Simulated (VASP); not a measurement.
# HfC (P1) in VASP: single point with r2SCAN

Aim: the single point of HfC with r2SCAN.

Everything below comes from runs of VASP 6.6.1. Logs are shortened: lines on timing, memory, paths and dates and some standing lists are left out, and cuts for length are marked.

### Step 1. The cell of the first run

The typed cell holds 2 atoms: a = 3.471 Å, b = 3.444 Å, c = 3.530 Å, α = 59.66°, β = 59.24°, γ = 59.79°.

### Step 2. Single point, r2SCAN

Contents of POSCAR:

```
HfC
1.0
    0.0237319300      2.4796404700      2.4283463600
    2.4480624400      0.0297090500      2.4223682300
    2.4831336500      2.5087345600     -0.0053621600
C Hf
1 1
Direct
    0.8708030000      0.9530310000      0.0340390000
    0.5699680000      0.4028590000      0.4852130000
```

Contents of INCAR.step1:

```
SYSTEM = HfC
PREC = Accurate ; ENCUT = 660
ISMEAR = 1 ; SIGMA = 0.0441
LREAL = .FALSE. ; LASPH = .TRUE.
NELM = 120 ; NBANDS = 14
GGA = PE ; ALGO = Normal
EDIFF = 1E-5 ; LWAVE = .TRUE.
LCHARG = .FALSE. ; GGA_COMPAT = .FALSE.
```

Contents of INCAR.step2:

```
SYSTEM = HfC
PREC = Accurate ; ENCUT = 660
EDIFF = 1E-6 ; ISMEAR = 1
SIGMA = 0.0441 ; LREAL = .FALSE.
LASPH = .TRUE. ; NELM = 120
ALGO = Normal ; ISIF = 2
LWAVE = .FALSE. ; LCHARG = .TRUE.
METAGGA = R2SCAN ; LMIXTAU = .TRUE.
LELF = .TRUE. ; LVHAR = .TRUE.
NBANDS = 14 ; ISTART = 1
GGA_COMPAT = .FALSE.
```

Contents of KPOINTS:

```
Automatic mesh
0
Gamma
  6 6 6
  0.5 0 0.5
```

Potentials or basis: VASP PAW PBE potentials, release 64 (C, Hf_pv).

Launch:

```bash
$ cat potpaw_PBE.64/C/POTCAR potpaw_PBE.64/Hf_pv/POTCAR > POTCAR
$ cp INCAR.step1 INCAR
$ mpirun -np 1 vasp_std > vasp.out
$ cp INCAR.step2 INCAR
$ mpirun -np 1 vasp_std > vasp.out
```

OUTCAR:

```text
SYSTEM = HfC
   PREC = Accurate
   ENCUT = 660
   EDIFF = 1E-6
   ISMEAR = 1
   LREAL = .FALSE.
   LASPH = .TRUE.
   NELM = 120
   ISIF = 2
   METAGGA = R2SCAN
   ISTART = 1

 ion  position               nearest neighbor table
   1  0.871  0.953  0.034-   2 2.11   2 2.16   2 2.28   2 2.74   2 2.83   2 2.88
   2  0.570  0.403  0.485-   1 2.11   1 2.16   1 2.28   1 2.74   1 2.83   1 2.88

  LATTYP: Found a triclinic cell.
 ALAT       =     3.4699671923
 B/A-ratio  =     2.4260466741
 C/A-ratio  =     0.9971625834
 COS(alpha) =     0.0011946801
 COS(beta)  =     0.5052899115
 COS(gamma) =     0.8125616695

  Lattice vectors:

 A1 = (  -0.0350712100,  -2.4790255100,   2.4277303900)
 A2 = (   4.8373217400,  -4.8992478800,   4.8441204900)
 A3 = (  -2.4594017200,  -0.0290940900,   2.4337085200)

Analysis of symmetry for initial positions (statically):
=====================================================================
 Subroutine PRICEL returns:
 Original cell was already a primitive cell.

 Routine SETGRP: Setting up the symmetry group for a
 triclinic supercell.

 Subroutine GETGRP returns: Found  1 space group operations
 (whereof  1 operations were pure point group operations)
 out of a pool of  2 trial point group operations.

The static configuration has the point symmetry C_1 .

Analysis of symmetry for dynamics (positions and initial velocities):
=====================================================================
 Subroutine PRICEL returns:
 Original cell was already a primitive cell.

 Routine SETGRP: Setting up the symmetry group for a
 triclinic supercell.

 Subroutine GETGRP returns: Found  1 space group operations
 (whereof  1 operations were pure point group operations)
 out of a pool of  2 trial point group operations.

The dynamic configuration has the point symmetry C_1 .

 Subroutine INISYM returns: Found  1 space group operations
 (whereof  1 operations are pure point group operations),
 and found     1 'primitive' translations

----------------------------------------------------------------------------------------

                                     Primitive cell

  volume of cell :      29.5382

  direct lattice vectors                    reciprocal lattice vectors
     0.023731930  2.479640470  2.428346360    -0.205741919  0.204081449  0.205421286
     2.448062440  0.029709050  2.422368230     0.206694397 -0.204143905  0.206436051
     2.483133650  2.508734560 -0.005362160     0.200908180  0.199310166 -0.205483658

  length of vectors
     3.470741435  3.444090617  3.529834354     0.355213851  0.356389044  0.349731572

  position of ions in fractional coordinates (direct lattice)
     0.870803000  0.953031000  0.034039000
     0.569968000  0.402859000  0.485213000

  ion indices of the primitive-cell ions
   primitive index   ion index
                 1           1
                 2           2

----------------------------------------------------------------------------------------

 KPOINTS: Automatic mesh

Automatic generation of k-mesh.
 Grid dimensions read from file:
 generate k-points for:    6    6    6

 Generating k-lattice:

  Cartesian coordinates                     Fractional coordinates (reciprocal lattice)
    -0.034290320  0.034013575  0.034236881     0.166666667 -0.000000000 -0.000000000
     0.034449066 -0.034023984  0.034406008     0.000000000  0.166666667  0.000000000
     0.033484697  0.033218361 -0.034247276     0.000000000  0.000000000  0.166666667

  Length of vectors
     0.059202308  0.059398174  0.058288595

  Shift w.r.t. Gamma in fractional coordinates (k-lattice)
     0.500000000  0.000000000  0.500000000

 Subroutine IBZKPT returns following result:
 ===========================================

 Found    108 irreducible k-points:

 Following reciprocal coordinates:
            Coordinates               Weight
  0.083333 -0.000000  0.083333      2.000000
  0.250000  0.000000  0.083333      2.000000
  0.416667  0.000000  0.083333      2.000000
 -0.416667  0.000000  0.083333      2.000000
 -0.250000  0.000000  0.083333      2.000000
 -0.083333  0.000000  0.083333      2.000000
[... 16 lines left out ...]
 -0.250000  0.500000  0.083333      2.000000
 -0.083333  0.500000  0.083333      2.000000
 [... further k-points ...]
   k-points           NKPTS =    108   k-points in BZ     NKDIM =    108   number of bands    NBANDS=     14
   number of dos      NEDOS =    301   number of ions     NIONS =      2
   total plane-waves  NPLWV =  27000
   dimension x,y,z NGX =    30 NGY =   30 NGZ =   30
   dimension x,y,z NGXF=    60 NGYF=   60 NGZF=   60
   ions per type =               1   1
   NGX,Y,Z   is equivalent  to a cutoff of  14.37, 14.48, 14.13 a.u.
   NGXF,Y,Z  is equivalent  to a cutoff of  28.74, 28.96, 28.26 a.u.
 SYSTEM =  HfC
   PREC   = accura    normal or accurate (medium, high low for compatibility)
   ISTART =      1    job   : 0-new  1-cont  2-samecut
   ICHARG =      0    charge: 1-file 2-atom 10-const
   ISPIN  =      1    spin polarized calculation?
   LNONCOLLINEAR =      F non collinear calculations
   LSORBIT =      F    spin-orbit coupling
   LASPH  =      T    aspherical Exc in radial PAW
   ENCUT  =  660.0 eV  48.51 Ry    6.96 a.u.   7.27  7.21  7.39*2*pi/ulx,y,z
   NELM   =    120;   NELMIN=  2; NELMDL=  0     # of ELM steps
   EDIFF  = 0.1E-05   stopping-criterion for ELM
   LREAL  =      F    real-space projection
[... 7 lines left out ...]
   TEBEG  =    0.0;   TEEND  =   0.0 temperature during run
   PSTRESS=    0.0 pullay stress
   NELECT =      14.0000    total number of electrons
   NUPDOWN=      -1.0000    fix difference up-down
   EMIN   =  10.00;   EMAX   =-10.00  energy-range for DOS
   EFERMI =   0.00;   METHOD = LEGACY
   ISMEAR =     1;   SIGMA  =   0.04  broadening in eV -4-tet -1-fermi 0-gaus
   EFERMI_NEDOS =   21; number of points for ismear=-14 and -15
   IALGO  =     38    algorithm
   IMIX   =      4    mixing-type and parameters
     AMIX     =   0.40;   BMIX     =  1.00
     AMIX_MAG =   1.60;   BMIX_MAG =  1.00
  volume/ion in A,a.u.               =      14.77        99.67
  Fermi-wavevector in a.u.,A,eV,Ry     =   1.276408  2.412062 22.166865  1.629219
  Thomas-Fermi vector in A             =   2.409066
   LORBIT       =      0    0 simple, 1 ext, 2 COOP (PROOUT), +10 PAW based schemes
   METAGGA = R2SCAN    functional components
   LHFCALC =     F    Hartree Fock is set to
   AEXX    =    0.0000 exact exchange contribution
   IVDW    =     0    specifies the selected vdW correction
   LEPSILON=     F    determine dielectric tensor
   LRPA    =     F    only Hartree local field effects (RPA)
 non-spin polarized calculation
 Methfessel and Paxton  Order N= 1 SIGMA  =   0.04
  energy-cutoff  :      660.00
  volume of cell :       29.54
 maximum number of plane-waves:      1150
 NGX is ok and might be reduce to    30

 number of electron      14.0000000 magnetization

 Free energy of the ion-electron system (eV)
  ---------------------------------------------------
  ext. energy  EPLUGINS =         0.00000000
  ---------------------------------------------------
  free energy    TOTEN  =       -56.34502763 eV

  energy without entropy =      -56.34505273  energy(sigma->0) =      -56.34503600

 E-fermi :   4.2467     XC(G=0): -12.1178

 val. band max:        4.2097175252   @ k =   0.0833  -0.1667   0.0833
 cond. band min:       5.8359142319   @ k =   0.2500  -0.1667   0.2500
 fundamental gap:      1.6261967067
 Fermi energy:         4.2466633021

 k-point     1 :       0.0833   -0.0000    0.0833
  band No.  band energies     occupation
      1     -26.7571      2.00000
      2     -26.6580      2.00000
      3     -26.6328      2.00000
      4      -7.2692      2.00000
      5       2.6891      2.00000
      6       3.3454      2.00000
      7       3.6701      2.00000
      8       6.2916      0.00000
      9       7.1582      0.00000
     10       8.9320      0.00000
     11      10.3709      0.00000
     12      11.0083      0.00000
     13      12.0189      0.00000
     14      16.1056      0.00000

 k-point     2 :       0.2500    0.0000    0.0833
  band No.  band energies     occupation
      1     -26.8951      2.00000
      2     -26.6727      2.00000
      3     -26.6460      2.00000
      4      -6.5513      2.00000
      5       1.6420      2.00000
      6       2.4255      2.00000
      7       2.7699      2.00000
      8       6.9965      0.00000
      9       8.1202      0.00000
     10       8.7149      0.00000
     11      11.8823      0.00000
     12      12.4530      0.00000
     13      13.8833      0.00000
     14      16.7681      0.00000

 k-point     3 :       0.4167    0.0000    0.0833
  band No.  band energies     occupation
      1     -27.0529      2.00000
      2     -26.6914      2.00000
      3     -26.6680      2.00000
      4      -5.4753      2.00000
      5       0.2024      2.00000
      6       1.6429      2.00000
      7       1.9978      2.00000
      8       8.1816      0.00000
      9       9.5004      0.00000
     10       9.6842      0.00000
     11      12.9655      0.00000
     12      14.1897      0.00000
     13      15.0452      0.00000
     14      16.1584      0.00000
[... 324 lines left out ...]
 k-point    23 :      -0.2500    0.5000    0.0833
  band No.  band energies     occupation
      1     -26.9594      2.00000
      2     -26.9033      2.00000
      3     -26.7613      2.00000
      4      -5.1147      2.00000
      5       0.9600      2.00000
      6       2.2604      2.00000
      7       2.8989      2.00000
      8       7.5839      0.00000
      9       8.4466      0.00000
     10       9.8598      0.00000
     11      11.2134      0.00000
     12      11.6863      0.00000
     13      14.4579      0.00000
     14      16.7691      0.00000

 k-point    24 :      -0.0833    0.5000    0.0833
  band No.  band energies     occupation
      1     -27.0336      2.00000
      2     -26.8062      2.00000
      3     -26.7208      2.00000
      4      -4.8020      2.00000
      5      -0.2676      2.00000
      6       2.2634      2.00000
      7       3.2712      2.00000
      8       7.1421      0.00000
      9       9.0536      0.00000
     10       9.8964      0.00000
     11      10.4536      0.00000
     12      12.5628      0.00000
     13      15.2400      0.00000
     14      16.7502      0.00000

 [... further k-points ...]

------------------------ aborting loop because EDIFF is reached ----------------------------------------

  FORCE on cell =-STRESS in cart. coord.  units (eV):
  Direction    XX          YY          ZZ          XY          YZ          ZX
  --------------------------------------------------------------------------------------
  -------------------------------------------------------------------------------------
  Total       -3.8831581     -2.3609480     -1.3558350     -0.4345552     -0.3852423      0.4175792
  in kB     -210.6260984   -128.0600078    -73.5417496    -23.5706796    -20.8959009     22.6498855
  external PRESSURE =    -137.4092853 kB  Pullay stress =       0.0000000 kB

 VOLUME and BASIS-vectors are now :
 -----------------------------------------------------------------------------
  energy-cutoff  :      660.00
  volume of cell :       29.54
      direct lattice vectors                 reciprocal lattice vectors
     0.023731930  2.479640470  2.428346360    -0.205741919  0.204081449  0.205421286
     2.448062440  0.029709050  2.422368230     0.206694397 -0.204143905  0.206436051
     2.483133650  2.508734560 -0.005362160     0.200908180  0.199310166 -0.205483658

 POSITION                                       TOTAL-FORCE (eV/Angst)
 -----------------------------------------------------------------------------------
      2.43827      2.27299      4.42302        -0.429020      1.287836      1.725076
      2.20460      2.64255      2.35735         0.429020     -1.287836     -1.725076
 -----------------------------------------------------------------------------------
    total drift:                                0.000462     -0.000618     -0.000648

  FREE ENERGIE OF THE ION-ELECTRON SYSTEM (eV)
  ---------------------------------------------------
  free  energy   TOTEN  =       -56.3450276313 eV

  energy  without entropy=      -56.3450527293  energy(sigma->0) =      -56.34503600
```

Run time: 4.7 min. Hardware: 1 thread of Intel Xeon 8481C, shared host; peak memory 0.22 GiB.

Results:

```yaml
Free_energy: -56.3450 eV
Pressure: -13.7 GPa
Largest_force: 2.195 eV/Å
Band_gap_on_the_k_mesh: 1.63 eV (least direct gap 1.70 eV)
```

Forces on the atoms (eV/Å):
```
C   -0.429  1.288  1.725
Hf   0.429 -1.288 -1.725
```

Stress tensor (GPa, compression positive):
```
-21.06  -2.36   2.26
 -2.36 -12.81  -2.09
  2.26  -2.09  -7.35
```

Caveat: the stress differs along the axes, from -21 to -7 GPa; the PAW data sets were made with another functional, which shifts forces and pressure a little; spin-orbit coupling is left out, which moves the levels of the heavy elements; a shifted mesh leaves out Γ, where band edges can lie. A k mesh can miss the band edges.
